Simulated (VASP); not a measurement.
# ZrSeS (single layer cut from the bulk crystal) in VASP: single point with PBE

Aim: the single point of ZrSeS (single layer cut from the bulk crystal) with PBE.

Everything below comes from runs of VASP 6.6.1. Logs are shortened: lines on timing, memory, paths and dates and some standing lists are left out, and cuts for length are marked.

### 1 The cell of the first run

The cell holds a slab with vacuum, 3 atoms: a = 3.750 Å, b = 3.750 Å, c = 15.997 Å, α = 90.00°, β = 90.00°, γ = 120.00°.

### 2 Single point, PBE

INCAR

```
  PREC = Accurate
  ENCUT = 400
  EDIFF = 1E-6
  ISMEAR = 0
  SIGMA = 0.05
  LREAL = False
  LASPH = True
  NELM = 120
  ALGO = Normal
  ISIF = 2
  LWAVE = False
  LCHARG = False
  GGA = PE
  NBANDS = 19
  GGA_COMPAT = False
  NELMDL = -8
```

KPOINTS

```
Automatic mesh
0
Gamma
  24 24 1
```

POSCAR

```
ZrSeS
1.0
    3.7500238300      0.0000000000      0.0000000000
   -1.8750119200      3.2476159000      0.0000000000
    0.0000000000      0.0000000000     15.9972878900
Zr Se S
1 1 1
Direct
    0.6666666700      0.3333333300      0.5073132500
    0.3333333300      0.6666666700      0.4063188700
    0.0000000000      0.0000000000      0.5936811300
```

Potentials or basis: VASP PAW PBE potentials, release 64 (Zr_sv, Se, S).

The run is started by

```sh
> cat potpaw_PBE.64/Zr_sv/POTCAR potpaw_PBE.64/Se/POTCAR potpaw_PBE.64/S/POTCAR > POTCAR
> mpirun -np 1 vasp_std > vasp.out
```

OUTCAR:

```text
PREC = Accurate
   ENCUT = 400
   EDIFF = 1E-6
   ISMEAR = 0
   LREAL = False
   LASPH = True
   NELM = 120
   ISIF = 2
   GGA = PE
   NELMDL = -8

 ion  position               nearest neighbor table
   1  0.667  0.333  0.507-   3 2.57   3 2.57   3 2.57   2 2.70   2 2.70   2 2.70
   2  0.333  0.667  0.406-   1 2.70   1 2.70   1 2.70
   3  0.000  0.000  0.594-   1 2.57   1 2.57   1 2.57

  LATTYP: Found a hexagonal cell.
 ALAT       =     3.7500238300
 C/A-ratio  =     4.2659163289

  Lattice vectors:

 A1 = (   3.7500238300,   0.0000000000,   0.0000000000)
 A2 = (  -1.8750119200,   3.2476159000,   0.0000000000)
 A3 = (   0.0000000000,   0.0000000000,  15.9972878900)

Analysis of symmetry for initial positions (statically):
=====================================================================
 Subroutine PRICEL returns:
 Original cell was already a primitive cell.

 Routine SETGRP: Setting up the symmetry group for a
 hexagonal supercell.

 Subroutine GETGRP returns: Found  6 space group operations
 (whereof  6 operations were pure point group operations)
 out of a pool of 24 trial point group operations.

The static configuration has the point symmetry C_3v.

Analysis of symmetry for dynamics (positions and initial velocities):
=====================================================================
 Subroutine PRICEL returns:
 Original cell was already a primitive cell.

 Routine SETGRP: Setting up the symmetry group for a
 hexagonal supercell.

 Subroutine GETGRP returns: Found  6 space group operations
 (whereof  6 operations were pure point group operations)
 out of a pool of 24 trial point group operations.

The dynamic configuration has the point symmetry C_3v.

 Subroutine INISYM returns: Found  6 space group operations
 (whereof  6 operations are pure point group operations),
 and found     1 'primitive' translations

----------------------------------------------------------------------------------------

                                     Primitive cell

  volume of cell :     194.8252

  direct lattice vectors                    reciprocal lattice vectors
     3.750023830  0.000000000  0.000000000     0.266664972  0.153959094  0.000000000
    -1.875011920  3.247615900  0.000000000     0.000000000  0.307918187  0.000000000
     0.000000000  0.000000000 15.997287890     0.000000000  0.000000000  0.062510596

  length of vectors
     3.750023830  3.750023831 15.997287890     0.307918187  0.307918187  0.062510596

  position of ions in fractional coordinates (direct lattice)
     0.666666670  0.333333330  0.507313250
     0.333333330  0.666666670  0.406318870
     0.000000000  0.000000000  0.593681130

  ion indices of the primitive-cell ions
   primitive index   ion index
                 1           1
                 2           2
                 3           3

----------------------------------------------------------------------------------------

 KPOINTS: Automatic mesh

Automatic generation of k-mesh.
 Grid dimensions read from file:
 generate k-points for:   24   24    1

 Generating k-lattice:

  Cartesian coordinates                     Fractional coordinates (reciprocal lattice)
     0.011111041  0.006414962  0.000000000     0.041666667  0.000000000  0.000000000
     0.000000000  0.012829924  0.000000000     0.000000000  0.041666667  0.000000000
     0.000000000  0.000000000  0.062510596     0.000000000  0.000000000  1.000000000

  Length of vectors
     0.012829924  0.012829924  0.062510596

  Shift w.r.t. Gamma in fractional coordinates (k-lattice)
     0.000000000  0.000000000  0.000000000

 Subroutine IBZKPT returns following result:
 ===========================================

 Found     61 irreducible k-points:

 Following reciprocal coordinates:
            Coordinates               Weight
  0.000000  0.000000  0.000000      1.000000
  0.041667 -0.000000  0.000000      6.000000
  0.083333 -0.000000  0.000000      6.000000
  0.125000  0.000000  0.000000      6.000000
  0.166667 -0.000000  0.000000      6.000000
  0.208333  0.000000  0.000000      6.000000
[... 16 lines left out ...]
  0.416667  0.041667  0.000000     12.000000
  0.458333  0.041667  0.000000     12.000000
 [... further k-points ...]
   k-points           NKPTS =     61   k-points in BZ     NKDIM =     61   number of bands    NBANDS=     19
   number of dos      NEDOS =    301   number of ions     NIONS =      3
   total plane-waves  NPLWV =  62208
   dimension x,y,z NGX =    24 NGY =   24 NGZ =  108
   dimension x,y,z NGXF=    48 NGYF=   48 NGZF=  216
   ions per type =               1   1   1
   NGX,Y,Z   is equivalent  to a cutoff of  10.64, 10.64, 11.22 a.u.
   NGXF,Y,Z  is equivalent  to a cutoff of  21.28, 21.28, 22.45 a.u.
 SYSTEM =  unknown system
   PREC   = accura    normal or accurate (medium, high low for compatibility)
   ISTART =      0    job   : 0-new  1-cont  2-samecut
   ICHARG =      2    charge: 1-file 2-atom 10-const
   ISPIN  =      1    spin polarized calculation?
   LNONCOLLINEAR =      F non collinear calculations
   LSORBIT =      F    spin-orbit coupling
   LASPH  =      T    aspherical Exc in radial PAW
   ENCUT  =  400.0 eV  29.40 Ry    5.42 a.u.   6.12  6.12 26.09*2*pi/ulx,y,z
   NELM   =    120;   NELMIN=  2; NELMDL= -8     # of ELM steps
   EDIFF  = 0.1E-05   stopping-criterion for ELM
   LREAL  =      F    real-space projection
   EDIFFG = 0.1E-04   stopping-criterion for IOM
   NSW    =      0    number of steps for IOM
   IBRION =     -1    ionic relax: 0-MD 1-quasi-New 2-CG
   NFREE  =      0    steps in history (QN), initial steepest desc. (CG)
   ISIF   =      2    stress and relaxation
   ISYM   =      2    0-nonsym 1-usesym 2-fastsym
   POTIM  = 0.5000    time-step for ionic-motion
   TEBEG  =    0.0;   TEEND  =   0.0 temperature during run
   PSTRESS=    0.0 pullay stress
   NELECT =      24.0000    total number of electrons
   NUPDOWN=      -1.0000    fix difference up-down
   EMIN   =  10.00;   EMAX   =-10.00  energy-range for DOS
   EFERMI =   0.00;   METHOD = LEGACY
   ISMEAR =     0;   SIGMA  =   0.05  broadening in eV -4-tet -1-fermi 0-gaus
   EFERMI_NEDOS =   21; number of points for ismear=-14 and -15
   IALGO  =     38    algorithm
   IMIX   =      4    mixing-type and parameters
     AMIX     =   0.40;   BMIX     =  1.00
     AMIX_MAG =   1.60;   BMIX_MAG =  1.00
  volume/ion in A,a.u.               =      64.94       438.25
  Fermi-wavevector in a.u.,A,eV,Ry     =   0.814573  1.539321  9.027872  0.663530
  Thomas-Fermi vector in A             =   1.924505
   LORBIT       =      0    0 simple, 1 ext, 2 COOP (PROOUT), +10 PAW based schemes
   GGA     = PE    functional components
   LHFCALC =     F    Hartree Fock is set to
   AEXX    =    0.0000 exact exchange contribution
   IVDW    =     0    specifies the selected vdW correction
   LEPSILON=     F    determine dielectric tensor
   LRPA    =     F    only Hartree local field effects (RPA)
 non-spin polarized calculation
 Gauss-broadening in eV      SIGMA  =   0.05
  energy-cutoff  :      400.00
  volume of cell :      194.83
 maximum number of plane-waves:      3566
   NGX = 13   NGY = 13   NGZ = 53

 number of electron      23.9999997 magnetization

 Free energy of the ion-electron system (eV)
  ---------------------------------------------------
  ext. energy  EPLUGINS =         0.00000000
  ---------------------------------------------------
  free energy    TOTEN  =       -20.51662906 eV

  energy without entropy =      -20.51662906  energy(sigma->0) =      -20.51662906

 E-fermi :  -1.7158     XC(G=0):  -4.1595

 val. band max:       -2.0529994456   @ k =   0.0000   0.0000   0.0000
 cond. band min:      -1.2474347889   @ k =   0.5000   0.0000   0.0000
 fundamental gap:      0.8055646567
 Fermi energy:        -1.7157555100

 k-point     1 :       0.0000    0.0000    0.0000
  band No.  band energies     occupation
      1     -51.3236      2.00000
      2     -29.3706      2.00000
      3     -29.2471      2.00000
      4     -29.2471      2.00000
      5     -14.8028      2.00000
      6     -13.7826      2.00000
[... 11 lines left out ...]
     18       2.7985      0.00000
     19       3.5728      0.00000

 k-point     2 :       0.0417   -0.0000    0.0000
  band No.  band energies     occupation
      1     -51.3234      2.00000
      2     -29.3698      2.00000
      3     -29.2507      2.00000
      4     -29.2478      2.00000
      5     -14.7865      2.00000
      6     -13.7837      2.00000
[... 11 lines left out ...]
     18       2.8589      0.00000
     19       3.6347      0.00000

 k-point     3 :       0.0833   -0.0000    0.0000
  band No.  band energies     occupation
      1     -51.3227      2.00000
      2     -29.3675      2.00000
      3     -29.2613      2.00000
      4     -29.2501      2.00000
      5     -14.7384      2.00000
      6     -13.7870      2.00000
[... 11 lines left out ...]
     18       3.0230      0.00000
     19       3.7517      0.00000

 k-point     4 :       0.1250    0.0000    0.0000
  band No.  band energies     occupation
      1     -51.3215      2.00000
      2     -29.3638      2.00000
      3     -29.2781      2.00000
      4     -29.2537      2.00000
      5     -14.6612      2.00000
      6     -13.7919      2.00000
[... 11 lines left out ...]
     18       3.2572      0.00000
     19       3.9161      0.00000

 k-point     5 :       0.1667   -0.0000    0.0000
  band No.  band energies     occupation
      1     -51.3201      2.00000
      2     -29.3591      2.00000
      3     -29.2998      2.00000
      4     -29.2584      2.00000
      5     -14.5593      2.00000
      6     -13.7976      2.00000
[... 11 lines left out ...]
     18       3.5247      0.00000
     19       4.1191      0.00000
[... 334 lines left out ...]
      2     -29.4147      2.00000
      3     -29.3321      2.00000
      4     -29.2854      2.00000
      5     -14.0489      2.00000
      6     -13.7338      2.00000
[... 11 lines left out ...]
     18       4.2444      0.00000
     19       5.0929      0.00000

 k-point    22 :       0.3750    0.0417    0.0000
  band No.  band energies     occupation
      1     -51.3109      2.00000
      2     -29.4331      2.00000
      3     -29.3278      2.00000
      4     -29.2898      2.00000
      5     -14.0102      2.00000
      6     -13.6671      2.00000
[... 11 lines left out ...]
     18       4.1053      0.00000
     19       4.8062      0.00000

 k-point    23 :       0.4167    0.0417    0.0000
  band No.  band energies     occupation
      1     -51.3100      2.00000
      2     -29.4461      2.00000
      3     -29.3247      2.00000
      4     -29.2928      2.00000
      5     -13.9949      2.00000
      6     -13.6050      2.00000
[... 11 lines left out ...]
     18       4.0435      0.00000
     19       4.5884      0.00000

 k-point    24 :       0.4583    0.0417    0.0000
  band No.  band energies     occupation
      1     -51.3095      2.00000
      2     -29.4528      2.00000
      3     -29.3232      2.00000
      4     -29.2944      2.00000
      5     -13.9901      2.00000
      6     -13.5689      2.00000
[... 11 lines left out ...]
     18       4.0538      0.00000
     19       4.4967      0.00000

 [... further k-points ...]
[... 5 lines left out ...]
  --------------------------------------------------------------------------------------
  -------------------------------------------------------------------------------------
  Total        0.0261842      0.0261842      0.3511190     -0.0000000      0.0000000      0.0000000
  in kB        0.2153301      0.2153301      2.8874860     -0.0000000      0.0000000      0.0000000
  external PRESSURE =       1.1060487 kB  Pullay stress =       0.0000000 kB

 VOLUME and BASIS-vectors are now :
 -----------------------------------------------------------------------------
  energy-cutoff  :      400.00
  volume of cell :      194.83
      direct lattice vectors                 reciprocal lattice vectors
     3.750023830  0.000000000  0.000000000     0.266664972  0.153959094  0.000000000
    -1.875011920  3.247615900  0.000000000     0.000000000  0.307918187  0.000000000
     0.000000000  0.000000000 15.997287890     0.000000000  0.000000000  0.062510596

 POSITION                                       TOTAL-FORCE (eV/Angst)
 -----------------------------------------------------------------------------------
      1.87501      1.08254      8.11564         0.000000     -0.000000      0.136495
     -0.00000      2.16508      6.50000        -0.000000      0.000000     -0.194516
      0.00000      0.00000      9.49729        -0.000000      0.000000      0.058021
 -----------------------------------------------------------------------------------
    total drift:                               -0.000026      0.000015      0.000649

  FREE ENERGIE OF THE ION-ELECTRON SYSTEM (eV)
  ---------------------------------------------------
  free  energy   TOTEN  =       -20.5166290647 eV

  energy  without entropy=      -20.5166290647  energy(sigma->0) =      -20.51662906
```

Wall time 5.3 min (1 thread of AMD EPYC 7R13, shared host); peak memory 0.32 GiB.

What came out:

```yaml
Free_energy: -20.5166 eV
Largest_force: 0.195 eV/Å
Band_gap_on_the_k_mesh: 0.81 eV, indirect (least direct gap 1.29 eV)
```

Forces on the atoms (eV/Å):
```
Zr   0.000  0.000  0.136
Se   0.000  0.000 -0.195
S    0.000  0.000  0.058
```

Levels at points of the mesh, in eV from the valence-band top:
| k point | band 8 | band 9 | band 10 | band 11 | band 12 | band 13 | band 14 | band 15 | band 16 | band 17 |
| --- | --- | --- | --- | --- | --- | --- | --- | --- | --- | --- |
| (0.00, 0.00, 0.00) | -2.83 | -2.83 | -1.04 | 0.00 | 0.00 | 1.29 | 1.29 | 2.14 | 4.82 | 4.82 |
| (0.50, 0.00, 0.00) | -3.02 | -2.64 | -2.45 | -1.38 | -1.02 | 0.81 | 2.84 | 3.11 | 5.08 | 5.49 |
